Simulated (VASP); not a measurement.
Input of a VASP 6.6.1 run:

Contents of INCAR:

```
SYSTEM = SnSe2
ALGO = Normal
EDIFF = 1E-7
EDIFFG = -0.02
ENCUT = 500
GGA = PS
GGA_COMPAT = .FALSE.
IBRION = 2
ISIF = 3
ISMEAR = -1
LASPH = .TRUE.
LCHARG = .FALSE.
LREAL = .FALSE.
LWAVE = .FALSE.
NELM = 120
NELMIN = 4
NSW = 80
PREC = Accurate
PSTRESS = 100.0
SIGMA = 0.05
```

The input KPOINTS:

```
k-points
0
G
  6 6 4
  0 0 0
```

The input POSCAR:

```
SnSe2
1.0
    3.8110000000      0.0000000000      0.0000000000
   -1.9055000000      3.3004228100      0.0000000000
    0.0000000000      0.0000000000      6.1360000000
Sn Se
1 2
Direct
    0.0000000000      0.0000000000      0.0000000000
    0.3333333333      0.6666666667      0.2490000000
    0.6666666667      0.3333333333      0.7510000000
```

Potentials or basis: VASP PAW PBE potentials, release 64 (Sn_d, Se).

Command:

```console
$ cat potpaw_PBE.64/Sn_d/POTCAR potpaw_PBE.64/Se/POTCAR > POTCAR
$ mpirun -np 1 vasp_std > vasp.out
```

(1) Predict the space group after relaxing (to 0.1 Å).

(2) What does it give for the relaxed cell?

(3) What does it give for the band gap on the k mesh?

## Answers

(1) P-3m1 (No. 164).

(2) a = 3.720 Å, b = 3.720 Å, c = 5.366 Å, α = 90.00°, β = 90.00°, γ = 120.00°.

(3) zero (bands 13 and 14 overlap by 0.59 eV).

Caveat: the cell is relaxed towards a set pressure, so the run minimises the enthalpy, not the energy; semilocal functionals underestimate gaps, and a narrow one can read as zero; spin-orbit coupling is left out, which moves the levels of the heavy elements.

The PBEsol cell relaxation behind this (3 atoms in its input) took 2.8 min of wall time on one MPI rank of Intel Xeon (Emerald Rapids). The host was shared with other jobs.
